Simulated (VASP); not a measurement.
# V (Im-3m) in VASP: relaxation of cell and atoms with LDA

Aim: the relaxation of cell and atoms of V with LDA.

All numbers are computed with VASP 6.6.1; they aren't measurements. Logs are shortened: lines on timing, memory, paths and dates and some standing lists are left out, and cuts for length are marked.

**1. The cell of the first run**

The structure is cubic, space group Im-3m (No. 229). Conventional cell: a = 2.950 Å, b = 2.950 Å, c = 2.950 Å, α = 90.00°, β = 90.00°, γ = 90.00°. V (site symmetry m-3m) has 14 V at 2.55 to 2.95 Å within 3.4 Å.

**2. Relaxation of cell and atoms, LDA**

File INCAR:

```
PREC = Accurate ; ENCUT = 500
EDIFF = 1E-7 ; ISMEAR = 0
SIGMA = 0.1 ; LREAL = False
LASPH = True ; NELM = 120
ALGO = Normal ; ISIF = 3
LWAVE = False ; LCHARG = False
IBRION = 2 ; NSW = 100
EDIFFG = -0.002 ; GGA_COMPAT = False
NELMIN = 4
```

File KPOINTS:

```
regular mesh
0
Gamma
  20 20 20
```

File POSCAR:

```
V
1.0
   -1.4750000000      1.4750000000      1.4750000000
    1.4750000000     -1.4750000000      1.4750000000
    1.4750000000      1.4750000000     -1.4750000000
V
1
Direct
    0.0000000000      0.0000000000      0.0000000000
```

Potentials or basis: VASP PAW LDA potentials, release 64 (V_sv).

Launch:

```console
cat potpaw_LDA.64/V_sv/POTCAR > POTCAR
mpirun -np 1 vasp_std > vasp.out
```

OUTCAR:

```text
PREC = Accurate
   ENCUT = 500
   EDIFF = 1E-7
   ISMEAR = 0
   LREAL = False
   LASPH = True
   NELM = 120
   ISIF = 3
   IBRION = 2
   NSW = 100
   EDIFFG = -0.002
   NELMIN = 4

 ion  position               nearest neighbor table
   1  0.000  0.000  0.000-

  LATTYP: Found a body centered cubic cell.
 ALAT       =     2.9500000000

  Lattice vectors:

 A1 = (  -1.4750000000,   1.4750000000,   1.4750000000)
 A2 = (   1.4750000000,  -1.4750000000,   1.4750000000)
 A3 = (   1.4750000000,   1.4750000000,  -1.4750000000)

Analysis of symmetry for initial positions (statically):
=====================================================================
 Subroutine PRICEL returns:
 Original cell was already a primitive cell.

 Routine SETGRP: Setting up the symmetry group for a
 body centered cubic supercell.

 Subroutine GETGRP returns: Found 48 space group operations
 (whereof 48 operations were pure point group operations)
 out of a pool of 48 trial point group operations.

The static configuration has the point symmetry O_h .

Analysis of symmetry for dynamics (positions and initial velocities):
=====================================================================
 Subroutine PRICEL returns:
 Original cell was already a primitive cell.

 Routine SETGRP: Setting up the symmetry group for a
 body centered cubic supercell.

 Subroutine GETGRP returns: Found 48 space group operations
 (whereof 48 operations were pure point group operations)
 out of a pool of 48 trial point group operations.

The dynamic configuration has the point symmetry O_h .

 Subroutine INISYM returns: Found 48 space group operations
 (whereof 48 operations are pure point group operations),
 and found     1 'primitive' translations

----------------------------------------------------------------------------------------

                                     Primitive cell

  volume of cell :      12.8362

  direct lattice vectors                    reciprocal lattice vectors
    -1.475000000  1.475000000  1.475000000     0.000000000  0.338983051  0.338983051
     1.475000000 -1.475000000  1.475000000     0.338983051  0.000000000  0.338983051
     1.475000000  1.475000000 -1.475000000     0.338983051  0.338983051  0.000000000

  length of vectors
     2.554774941  2.554774941  2.554774941     0.479394428  0.479394428  0.479394428

  position of ions in fractional coordinates (direct lattice)
     0.000000000  0.000000000  0.000000000

[... 92 lines left out ...]
   IALGO  =     38    algorithm
   IMIX   =      4    mixing-type and parameters
     AMIX     =   0.40;   BMIX     =  1.00
     AMIX_MAG =   1.60;   BMIX_MAG =  1.00
  volume/ion in A,a.u.               =      12.84        86.62
  Fermi-wavevector in a.u.,A,eV,Ry     =   1.644033  3.106772 36.774443  2.702845
  Thomas-Fermi vector in A             =   2.734067
   LORBIT       =      0    0 simple, 1 ext, 2 COOP (PROOUT), +10 PAW based schemes
   GGA     = CA    functional components
   LHFCALC =     F    Hartree Fock is set to
   AEXX    =    0.0000 exact exchange contribution
   IVDW    =     0    specifies the selected vdW correction
   LEPSILON=     F    determine dielectric tensor
   LRPA    =     F    only Hartree local field effects (RPA)
 conjugate gradient relaxation of ions
 non-spin polarized calculation
 Gauss-broadening in eV      SIGMA  =   0.10
  energy-cutoff  :      500.00
  volume of cell :       12.84
 maximum number of plane-waves:       342
   NGX =  9   NGY =  9   NGZ =  9

--------------------------------------- Ionic step        1  -------------------------------------------

 number of electron      13.0000006 magnetization

 Free energy of the ion-electron system (eV)
  ---------------------------------------------------
  ext. energy  EPLUGINS =         0.00000000
  ---------------------------------------------------
  free energy    TOTEN  =        -9.94960341 eV

  energy without entropy =       -9.94104996  energy(sigma->0) =       -9.94532669

------------------------ aborting loop because EDIFF is reached ----------------------------------------

  FORCE on cell =-STRESS in cart. coord.  units (eV):
  Direction    XX          YY          ZZ          XY          YZ          ZX
  --------------------------------------------------------------------------------------
  -------------------------------------------------------------------------------------
  Total       -0.3588619     -0.3588619     -0.3588619      0.0000000      0.0000000      0.0000000
  in kB      -44.7921525    -44.7921525    -44.7921525      0.0000000      0.0000000      0.0000000
  external PRESSURE =     -44.7921525 kB  Pullay stress =       0.0000000 kB
[... 162 lines left out ...]
--------------------------------------- Ionic step        6  -------------------------------------------

 number of electron      13.0000011 magnetization

 Free energy of the ion-electron system (eV)
  ---------------------------------------------------
  ext. energy  EPLUGINS =         0.00000000
  ---------------------------------------------------
  free energy    TOTEN  =        -9.95350925 eV

  energy without entropy =       -9.94516029  energy(sigma->0) =       -9.94933477

 E-fermi :  10.3838     XC(G=0): -13.6162

 val. band max:       10.3829040368   @ k =   0.3000   0.1000  -0.0000
 cond. band min:      10.3877983892   @ k =   0.1500   0.0000   0.0000
 fundamental gap:      0.0048943524
 Fermi energy:        10.3837616546

 k-point     1 :       0.0000    0.0000    0.0000
  band No.  band energies     occupation
      1     -52.5076      2.00000
      2     -26.0792      2.00000
      3     -26.0792      2.00000
      4     -26.0792      2.00000
      5       3.7364      2.00000
      6      10.7810      0.00000
      7      10.7810      0.00000
      8      10.7810      0.00000
      9      12.9600      0.00000
     10      12.9600      0.00000
[... 287 lines left out ...]
 k-point    24 :       0.2500    0.1000    0.0000
  band No.  band energies     occupation
      1     -52.3184      2.00000
      2     -26.8579      2.00000
      3     -26.3268      2.00000
      4     -26.1246      2.00000
      5       6.8100      2.00000
      6       9.6139      2.00000
      7      10.1028      1.99993
      8      12.5576      0.00000
      9      13.2911      0.00000
     10      13.6274      0.00000

 [... further k-points ...]

------------------------ aborting loop because EDIFF is reached ----------------------------------------

  FORCE on cell =-STRESS in cart. coord.  units (eV):
  Direction    XX          YY          ZZ          XY          YZ          ZX
  --------------------------------------------------------------------------------------
  -------------------------------------------------------------------------------------
  Total        0.0002104      0.0002104      0.0002104      0.0000000      0.0000000     -0.0000000
  in kB        0.0268371      0.0268371      0.0268371      0.0000000      0.0000000     -0.0000000
  external PRESSURE =       0.0268371 kB  Pullay stress =       0.0000000 kB
[... 16 lines left out ...]
  FREE ENERGIE OF THE ION-ELECTRON SYSTEM (eV)
  ---------------------------------------------------
  free  energy   TOTEN  =        -9.9535092515 eV

  energy  without entropy=       -9.9451602923  energy(sigma->0) =       -9.94933477

 reached required accuracy - stopping structural energy minimisation
```

CONTCAR:

```text
V
   1.00000000000000
    -1.4643108902156261    1.4643108902156261    1.4643108902156261
     1.4643108902156261   -1.4643108902156261    1.4643108902156261
     1.4643108902156261    1.4643108902156261   -1.4643108902156261
  V
     1
Direct
     0.0000000000000000    0.0000000000000000    0.0000000000000000

  0.00000000E+00  0.00000000E+00  0.00000000E+00
```

It took 90 s on 1 thread of Intel Xeon 8481C, shared host; peak memory 0.15 GiB.

What came out:

```yaml
Free_energy: -9.9535 eV
Relaxed_volume: 12.56 Å³/atom
Relaxed_cell: a = 2.536 Å, b = 2.536 Å, c = 2.536 Å, α = 109.47°, β = 109.47°, γ = 109.47°
Space_group_after_relaxing_to_0.1_Å: Im-3m (No. 229)
Energy_gained_by_relaxing: 3.9 meV/atom
Ionic_steps: 6
Pressure_after_relaxing: 0.0 GPa
Band_gap_on_the_k_mesh: zero (an odd number of electrons rules out a gap without spin polarisation)
```

Step by step:
| step | energy change (eV) | largest force (eV/Å) | pressure (GPa) | volume (Å³) |
| --- | --- | --- | --- | --- |
| 1 | 0.0000 | 0.0000 | -4.48 | 12.84 |
| 2 | 0.0040 | 0.0000 | 6.85 | 12.18 |
| 3 | -0.0039 | 0.0000 | -0.04 | 12.56 |
| 4 | -0.0039 | 0.0000 | 0.06 | 12.56 |
| 5 | -0.0039 | 0.0000 | -0.07 | 12.56 |
| 6 | -0.0039 | 0.0000 | 0.00 | 12.56 |

Final structure:
```yaml
crystal:
  lattice:
    - [-1.46431, 1.46431, 1.46431]
    - [1.46431, -1.46431, 1.46431]
    - [1.46431, 1.46431, -1.46431]
  atoms:
    - { symbol: V, position: [0.00000, 0.00000, 0.00000] }
```

Levels at points of the mesh, in eV from the Fermi level:
```
           k point  band 2  band 3  band 4  band 5  band 6  band 7  band 8  band 9  band 10
(0.00, 0.00, 0.00)  -36.46  -36.46  -36.46   -6.65    0.40    0.40    0.40    2.58     2.58
(0.50, 0.00, 0.00)  -37.62  -36.82  -36.47   -3.42   -1.30    2.02    2.60    2.98     4.52
(0.50, 0.50, 0.50)  -37.24  -37.24  -37.24   -3.35   -3.35    4.08    4.08    4.08    10.90
```
